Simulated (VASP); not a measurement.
# Al in VASP: single point with PBE+D3(BJ)

Aim: the single point of Al with PBE+D3(BJ).

Program: VASP 6.6.1. These are calculated values, not measurements. Logs are shortened: lines on timing, memory, paths and dates and some standing lists are left out, and cuts for length are marked.

## 1. The cell of the first run

The cell holds a slab with vacuum, 25 atoms: a = 5.632 Å, b = 7.965 Å, c = 26.041 Å, α = 90.00°, β = 90.00°, γ = 90.00°.

## 2. Single point, PBE+D3(BJ)

File INCAR:

```
  PREC = Accurate
  ENCUT = 400
  EDIFF = 1E-6
  ISMEAR = 0
  SIGMA = 0.1
  LREAL = False
  LASPH = True
  NELM = 120
  ALGO = Normal
  ISIF = 2
  LWAVE = False
  LCHARG = False
  LDIPOL = True
  IDIPOL = 3
  DIPOL = 0.5 0.5 0.471
  GGA = PE
  IVDW = 12
  NBANDS = 56
  GGA_COMPAT = False
  NELMDL = -8
```

File KPOINTS:

```
Automatic mesh
0
Gamma
  5 4 1
```

File POSCAR:

```
Al
1.0
    5.6324246406      0.0000000000      0.0000000000
    0.0000000000      7.9654513158      0.0000000000
    0.0000000000      0.0000000000     26.0405308008
Al
25
Direct
    0.2499999716      0.2500000215      0.3264142373
    0.2499999716      0.7499999389      0.3264142373
    0.7499999147      0.2500000215      0.3264142373
    0.7499999147      0.7499999389      0.3264142373
    0.4999999431      0.5000000429      0.3804878662
    0.4999999431      0.0000000000      0.3804878662
    0.0000000000      0.5000000429      0.3804878662
    0.0000000000      0.0000000000      0.3804878662
    0.7499999147      0.7499999389      0.4345614952
    0.7499999147      0.2500000215      0.4345614952
    0.2499999716      0.7499999389      0.4345614952
    0.2499999716      0.2500000215      0.4345614952
   -0.0005182493      0.0012837942      0.4902297921
   -0.0005186044      0.4987158721      0.4902294081
    0.4964986091     -0.0016530137      0.4914075330
    0.4964986091      0.5016525545      0.4914072258
    0.2707565742      0.2499988916      0.5516167128
    0.2323232149      0.7499999389      0.5445052986
    0.7592856137      0.2499991427      0.5406874041
    0.7418203113      0.7499998133      0.5473262857
    0.4710298263      0.5664207615      0.6168489469
    0.4710294712     -0.0664276234      0.6168500221
   -0.0244942469      0.4918257415      0.6013499156
   -0.0244931817      0.0081725438      0.6013496084
    0.6059509390      1.2499968433      0.6370915834
```

Potentials or basis: VASP PAW PBE potentials, release 64 (Al).

The run is started by

```bash
> cat potpaw_PBE.64/Al/POTCAR > POTCAR
> mpirun -np 1 vasp_std > vasp.out
```

OUTCAR:

```text
PREC = Accurate
   ENCUT = 400
   EDIFF = 1E-6
   ISMEAR = 0
   LREAL = False
   LASPH = True
   NELM = 120
   ISIF = 2
   GGA = PE
   IVDW = 12
   NELMDL = -8
 IVDW          = 12

 ion  position               nearest neighbor table
   1  0.250  0.250  0.326-   3 2.82  12 2.82   5 2.82   7 2.82   6 2.82   8 2.82   3 2.82
   2  0.250  0.750  0.326-   5 2.82   7 2.82   4 2.82  11 2.82   6 2.82   8 2.82   4 2.82
   3  0.750  0.250  0.326-   1 2.82  10 2.82   5 2.82   6 2.82   7 2.82   8 2.82   1 2.82
   4  0.750  0.750  0.326-   5 2.82   7 2.82   2 2.82   9 2.82   6 2.82   2 2.82   8 2.82
   5  0.500  0.500  0.380-   2 2.82   4 2.82  11 2.82   9 2.82   7 2.82   1 2.82   3 2.82  12 2.82
                            10 2.82   7 2.82  16 2.89
   6  0.500  0.000  0.380-   8 2.82   1 2.82   3 2.82  12 2.82  10 2.82   2 2.82   4 2.82  11 2.82
                             9 2.82   8 2.82  15 2.89
   7  0.000  0.500  0.380-   2 2.82  11 2.82   4 2.82   9 2.82   5 2.82   1 2.82  12 2.82   3 2.82
                            10 2.82   5 2.82  14 2.86
   8  0.000  0.000  0.380-   6 2.82   1 2.82  12 2.82   2 2.82  11 2.82   3 2.82  10 2.82   6 2.82
                             4 2.82   9 2.82  13 2.86
   9  0.750  0.750  0.435-   5 2.82   7 2.82  11 2.82   4 2.82   6 2.82  11 2.82   8 2.82  14 2.84
                            13 2.84  16 2.85  15 2.85  20 2.94
  10  0.750  0.250  0.435-  19 2.76  12 2.82   3 2.82   5 2.82   6 2.82   7 2.82   8 2.82  12 2.82
                            14 2.83  13 2.83  16 2.87  15 2.87
  11  0.250  0.750  0.435-   5 2.82   7 2.82   9 2.82   2 2.82   6 2.82   8 2.82   9 2.82  16 2.83
[... 23 lines left out ...]
  23  0.976  0.492  0.601-  19 2.77  20 2.82  17 2.86  21 2.88  14 2.90  18 2.92  21 2.93  25 2.98

  24  0.976  0.008  0.601-  19 2.77  20 2.82  17 2.86  22 2.88  13 2.90  18 2.92  22 2.93  25 2.98

  25  0.606  0.250  0.637-  19 2.65  22 2.68  21 2.68  17 2.92  24 2.98  23 2.98

  LATTYP: Found a simple orthorhombic cell.
 ALAT       =     5.6324246406
 B/A-ratio  =     1.4142135624
 C/A-ratio  =     4.6233252041

  Lattice vectors:

 A1 = (   5.6324246406,   0.0000000000,   0.0000000000)
 A2 = (   0.0000000000,   7.9654513158,   0.0000000000)
 A3 = (   0.0000000000,   0.0000000000,  26.0405308008)

Analysis of symmetry for initial positions (statically):
=====================================================================
 Subroutine PRICEL returns:
 Original cell was already a primitive cell.

 Routine SETGRP: Setting up the symmetry group for a
 simple orthorhombic supercell.

 Subroutine GETGRP returns: Found  2 space group operations
 (whereof  1 operations were pure point group operations)
 out of a pool of  8 trial point group operations.

The static configuration has the point symmetry C_1 .
 The point group associated with its full space group is C_1h.

Analysis of symmetry for dynamics (positions and initial velocities):
=====================================================================
 Subroutine PRICEL returns:
 Original cell was already a primitive cell.

 Routine SETGRP: Setting up the symmetry group for a
 simple orthorhombic supercell.

 Subroutine GETGRP returns: Found  2 space group operations
 (whereof  1 operations were pure point group operations)
 out of a pool of  8 trial point group operations.

The dynamic configuration has the point symmetry C_1 .
 The point group associated with its full space group is C_1h.

 Subroutine INISYM returns: Found  2 space group operations
 (whereof  1 operations are pure point group operations),
 and found     1 'primitive' translations

----------------------------------------------------------------------------------------

                                     Primitive cell

  volume of cell :    1168.3033

  direct lattice vectors                    reciprocal lattice vectors
     5.632424641  0.000000000  0.000000000     0.177543432  0.000000000  0.000000000
     0.000000000  7.965451316  0.000000000     0.000000000  0.125542165  0.000000000
     0.000000000  0.000000000 26.040530801     0.000000000  0.000000000  0.038401675

  length of vectors
     5.632424641  7.965451316 26.040530801     0.177543432  0.125542165  0.038401675

  position of ions in fractional coordinates (direct lattice)
     0.249999972  0.250000022  0.326414237
     0.249999972  0.749999939  0.326414237
     0.749999915  0.250000022  0.326414237
     0.749999915  0.749999939  0.326414237
[... 62 lines left out ...]
     0.000000000  0.031385541  0.000000000     0.000000000  0.250000000  0.000000000
     0.000000000  0.000000000  0.038401675     0.000000000  0.000000000  1.000000000

  Length of vectors
     0.035508686  0.031385541  0.038401675

  Shift w.r.t. Gamma in fractional coordinates (k-lattice)
     0.000000000  0.000000000  0.000000000

 Subroutine IBZKPT returns following result:
 ===========================================

 Found      9 irreducible k-points:

 Following reciprocal coordinates:
            Coordinates               Weight
  0.000000  0.000000  0.000000      1.000000
  0.200000  0.000000  0.000000      2.000000
  0.400000  0.000000  0.000000      2.000000
  0.000000  0.250000  0.000000      2.000000
  0.200000  0.250000  0.000000      4.000000
  0.400000  0.250000  0.000000      4.000000
  0.000000  0.500000  0.000000      1.000000
  0.200000  0.500000  0.000000      2.000000
  0.400000  0.500000  0.000000      2.000000
   k-points           NKPTS =      9   k-points in BZ     NKDIM =      9   number of bands    NBANDS=     56
   number of dos      NEDOS =    301   number of ions     NIONS =     25
   total plane-waves  NPLWV = 388800
   dimension x,y,z NGX =    40 NGY =   54 NGZ =  180
   dimension x,y,z NGXF=    80 NGYF=  108 NGZF=  360
   ions per type =              25
   NGX,Y,Z   is equivalent  to a cutoff of  11.81, 11.27, 11.49 a.u.
   NGXF,Y,Z  is equivalent  to a cutoff of  23.61, 22.54, 22.98 a.u.
 SYSTEM =  unknown system
   PREC   = accura    normal or accurate (medium, high low for compatibility)
   ISTART =      0    job   : 0-new  1-cont  2-samecut
   ICHARG =      2    charge: 1-file 2-atom 10-const
   ISPIN  =      1    spin polarized calculation?
   LNONCOLLINEAR =      F non collinear calculations
   LSORBIT =      F    spin-orbit coupling
   LASPH  =      T    aspherical Exc in radial PAW
   ENCUT  =  400.0 eV  29.40 Ry    5.42 a.u.   9.19 12.99 42.47*2*pi/ulx,y,z
   NELM   =    120;   NELMIN=  2; NELMDL= -8     # of ELM steps
   EDIFF  = 0.1E-05   stopping-criterion for ELM
   LREAL  =      F    real-space projection
   EDIFFG = 0.1E-04   stopping-criterion for IOM
   NSW    =      0    number of steps for IOM
   IBRION =     -1    ionic relax: 0-MD 1-quasi-New 2-CG
   NFREE  =      0    steps in history (QN), initial steepest desc. (CG)
   ISIF   =      2    stress and relaxation
   ISYM   =      2    0-nonsym 1-usesym 2-fastsym
   POTIM  = 0.5000    time-step for ionic-motion
   TEBEG  =    0.0;   TEEND  =   0.0 temperature during run
   PSTRESS=    0.0 pullay stress
   NELECT =      75.0000    total number of electrons
   NUPDOWN=      -1.0000    fix difference up-down
   EMIN   =  10.00;   EMAX   =-10.00  energy-range for DOS
   EFERMI =   0.00;   METHOD = LEGACY
   ISMEAR =     0;   SIGMA  =   0.10  broadening in eV -4-tet -1-fermi 0-gaus
   EFERMI_NEDOS =   21; number of points for ismear=-14 and -15
   IALGO  =     38    algorithm
   IMIX   =      4    mixing-type and parameters
     AMIX     =   0.40;   BMIX     =  1.00
     AMIX_MAG =   1.60;   BMIX_MAG =  1.00
  volume/ion in A,a.u.               =      46.73       315.36
  Fermi-wavevector in a.u.,A,eV,Ry     =   0.655506  1.238727  5.846263  0.429688
  Thomas-Fermi vector in A             =   1.726403
   LORBIT       =      0    0 simple, 1 ext, 2 COOP (PROOUT), +10 PAW based schemes
   GGA     = PE    functional components
   LHFCALC =     F    Hartree Fock is set to
   AEXX    =    0.0000 exact exchange contribution
   IVDW    =    12    specifies the selected vdW correction
   LEPSILON=     F    determine dielectric tensor
   LRPA    =     F    only Hartree local field effects (RPA)
 non-spin polarized calculation
 Gauss-broadening in eV      SIGMA  =   0.10
  energy-cutoff  :      400.00
  volume of cell :     1168.30
 maximum number of plane-waves:     21256
 NGX is ok and might be reduce to    40

 dipolmoment           0.000000      0.000000     -0.091415 electrons x Angstroem

 number of electron      75.0000000 magnetization

 dipolmoment           0.000000      0.000000      0.026126 electrons x Angstroem

 Free energy of the ion-electron system (eV)
  ---------------------------------------------------
  ext. energy  EPLUGINS =         0.00000000
  ---------------------------------------------------
  free energy    TOTEN  =       -87.53893747 eV

  energy without entropy =      -87.48928083  energy(sigma->0) =      -87.51410915

 E-fermi :   0.2067     XC(G=0):  -4.3958

 val. band max:        0.2054395645   @ k =   0.0000   0.5000   0.0000
 cond. band min:       0.2207153091   @ k =   0.4000   0.5000   0.0000
 fundamental gap:      0.0152757445
 Fermi energy:         0.2067283436

 k-point     1 :       0.0000    0.0000    0.0000
  band No.  band energies     occupation
      1     -10.6893      2.00000
      2      -9.4344      2.00000
      3      -8.4515      2.00000
      4      -8.3238      2.00000
      5      -7.7040      2.00000
      6      -7.3194      2.00000
[... 457 lines left out ...]
     48       2.0276      0.00000
     49       2.2912      0.00000
 [bands above 49 left out]

------------------------ aborting loop because EDIFF is reached ----------------------------------------

 vacuum level on the upper side and lower side of the slab       (xc-potential included)        -0.017        -0.121

 Edisp (eV)   -6.28112

 E8    (eV) :    -2.9103

  FORCE on cell =-STRESS in cart. coord.  units (eV):
  Direction    XX          YY          ZZ          XY          YZ          ZX
  --------------------------------------------------------------------------------------
  -------------------------------------------------------------------------------------
  Total     -10.21316   -12.12007     0.91168     0.00000     0.00000     0.09177
  in kB     -14.00604   -16.62111     1.25026     0.00000     0.00000     0.12585
  external pressure =       -9.79 kB  Pullay stress =        0.00 kB

 VOLUME and BASIS-vectors are now :
 -----------------------------------------------------------------------------
  energy-cutoff  :      400.00
  volume of cell :     1168.30
      direct lattice vectors                 reciprocal lattice vectors
     5.632424641  0.000000000  0.000000000     0.177543432  0.000000000  0.000000000
     0.000000000  7.965451316  0.000000000     0.000000000  0.125542165  0.000000000
     0.000000000  0.000000000 26.040530801     0.000000000  0.000000000  0.038401675

 POSITION                                       TOTAL-FORCE (eV/Angst)
 -----------------------------------------------------------------------------------
      1.40811      1.99136      8.50000        -0.038847      0.000000     -0.037741
      1.40811      5.97409      8.50000         0.014470      0.000000      0.068029
      4.22432      1.99136      8.50000         0.059420      0.000000     -0.051691
      4.22432      5.97409      8.50000        -0.024161      0.000000     -0.012056
      2.81621      3.98273      9.90811        -0.013502     -0.007419     -0.120542
      2.81621      0.00000      9.90811        -0.013502      0.007419     -0.120542
[... 17 lines left out ...]
      5.49447      0.06510     15.65946        -0.032602      0.011506      0.003361
      3.41297      1.99134     16.59020         0.149375      0.000000      0.013058
 -----------------------------------------------------------------------------------
    total drift:                               -0.000025     -0.002202      0.000056

  FREE ENERGIE OF THE ION-ELECTRON SYSTEM (eV)
  ---------------------------------------------------
  free  energy   TOTEN  =       -93.8200589850 eV

  energy  without entropy=      -93.7704023433  energy(sigma->0) =      -93.79523066

 vacuum level on the upper side and lower side of the slab         4.352         4.247
```

It took 24 min on 1 thread of Oxide Virtual Turin-like, shared host; peak memory 0.82 GiB.

Results:

- Free energy: -93.8201 eV
- Largest force: 0.278 eV/Å
- Band gap on the k mesh: zero (an odd number of electrons rules out a gap without spin polarisation)
- Dispersion energy per atom: -0.251 eV

Forces on the atoms (eV/Å):
```
Al  -0.039  0.000 -0.038
Al   0.014  0.000  0.068
Al   0.059  0.000 -0.052
Al  -0.024  0.000 -0.012
Al  -0.014 -0.007 -0.121
Al  -0.014  0.007 -0.121
Al   0.008 -0.049 -0.194
Al   0.008  0.049 -0.194
Al   0.023  0.000  0.277
Al  -0.043  0.000  0.053
Al  -0.046  0.000  0.148
Al   0.073  0.000  0.188
Al   0.001  0.000 -0.002
Al   0.001  0.000 -0.002
Al  -0.008 -0.002 -0.004
Al  -0.008  0.002 -0.004
Al   0.011  0.000  0.036
Al  -0.026  0.000 -0.007
Al   0.025  0.000 -0.032
Al  -0.009  0.000  0.011
Al  -0.040 -0.031 -0.010
Al  -0.040  0.031 -0.010
Al  -0.033 -0.012  0.003
Al  -0.033  0.012  0.003
Al   0.149  0.000  0.013
```
